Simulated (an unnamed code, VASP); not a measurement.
## V3MoS8 in VASP and in the unnamed code

Contents of INCAR:

```
ALGO = Normal ; EDIFF = 1E-7
EDIFFG = -0.04 ; ENCUT = 600
GGA = PE ; IBRION = 2
ISIF = 3 ; ISMEAR = 0
ISPIN = 2 ; KPAR = 4
LASPH = True ; LCHARG = False
LMAXMIX = 4 ; LORBIT = 11
LREAL = False ; LWAVE = False
MAGMOM = 2 -2 -2 1 0 0 0 0 0 0 0 0 ; NELM = 150
NSW = 90 ; PREC = Accurate
SIGMA = 0.1
```

File KPOINTS:

```
k-points
0
Gamma
  3 3 3
```

File POSCAR:

```
V3MoS8
1.0
    3.3380106600      1.9272013500      6.4370619700
   -3.3380106600      1.9272013500      6.4370619700
    0.0000000000     -3.8544027100      6.4370619700
V Mo S
3 1 8
Direct
    0.5000000000      0.0000000000      0.0000000000
    0.0000000000      0.5000000000      0.0000000000
    0.0000000000      0.0000000000      0.5000000000
    0.5000000000      0.5000000000      0.5000000000
    0.7500000000      0.2500000000      0.7500000000
    0.7500000000      0.7500000000      0.2500000000
    0.2500000000      0.7500000000      0.7500000000
    0.2500000000      0.2500000000      0.2500000000
    0.2500000000      0.7500000000      0.2500000000
    0.2500000000      0.2500000000      0.7500000000
    0.7500000000      0.2500000000      0.2500000000
    0.7500000000      0.7500000000      0.7500000000
```

Input for the unnamed code:

```yaml
crystal:
  lattice:
    - [3.33801066, 1.92720135, 6.43706197]
    - [-3.33801066, 1.92720135, 6.43706197]
    - [0.0, -3.85440271, 6.43706197]
  atoms:
    - { symbol: V, position: [0.5, 0.0, 0.0], spin: 2.0 }
    - { symbol: V, position: [0.0, 0.5, 0.0], spin: -2.0 }
    - { symbol: V, position: [0.0, 0.0, 0.5], spin: -2.0 }
    - { symbol: Mo, position: [0.5, 0.5, 0.5], spin: 1.0 }
    - { symbol: S, position: [0.75, 0.25, 0.75] }
    - { symbol: S, position: [0.75, 0.75, 0.25] }
    - { symbol: S, position: [0.25, 0.75, 0.75] }
    - { symbol: S, position: [0.25, 0.25, 0.25] }
    - { symbol: S, position: [0.25, 0.75, 0.25] }
    - { symbol: S, position: [0.25, 0.25, 0.75] }
    - { symbol: S, position: [0.75, 0.25, 0.25] }
    - { symbol: S, position: [0.75, 0.75, 0.75] }
basis:
  ecutwfc: 420
kpoints:
  mp_grid: { grid: [3, 3, 3] }
hamiltonian:
  xc: pbe
scf:
  occupations: { method: gaussian, width: 0.1 }
  lower_state_search: "off"
output:
  forces: true
  stress: true
  eigenvalues: true
  populations: true
magnetization:
  spin_polarized: true
relax:
  adjacent_minimum: "off"
  f_tol: 0.04
  max_steps: 70
  cell: { stress_tol: 0.4 }
```

Alike in both runs: task relaxation of cell and atoms; functional PBE; k mesh 3 × 3 × 3; occupations gaussian, width 0.1 eV; collinear spin.

|  | VASP | unnamed code |
| --- | --- | --- |
| version | VASP 6.6.1 | unnamed code |
| potentials or method | VASP PAW PBE potentials, release 64 (V_sv, Mo_sv, S) | scalar-relativistic, plane waves, PAW |
| plane-wave cutoff (eV) | 600 | 420 |
| valence electrons in the cell | 101 | 101 |

```csv
,VASP,unnamed code,unnamed code less VASP
"gap on the k mesh at the Fermi level, each at its own relaxed structure (eV)",none,none,-
net moment per atom (μB),0.00,0.21,+0.212
size of the moment on the site where the two differ most (μB),0.00,0.58,+0.582
relaxed volume (Å³/atom),19.31,19.89,+0.583
relaxed length of the cell vector where the two differ most in proportion (Å),7.547,7.699,+0.1519
```

The net moments are unlike, so the other rows may belong to different states. Site moments also hang on the region over which each program counts them. A gap of «none» marks a metal or a gap that the smearing closes. The unnamed code's warnings: seeded moment not kept.

The k mesh is coarse, so the values compare programs but aren't converged.

Run times:

- unnamed code: 290 s of wall time on 1 thread of an Intel Xeon Platinum 8259CL (Skylake/Cascade Lake), started by `dft run input.yaml --threads 1 --pin off --max-ram 2560MiB --backend cpu --events-out ev --progress --plain --runs-dir out`.

Each time is that of a single run on a host shared with other jobs, which can slow it. The unnamed code's time covers its whole relaxation, of 7 steps. The unnamed code was a development build.
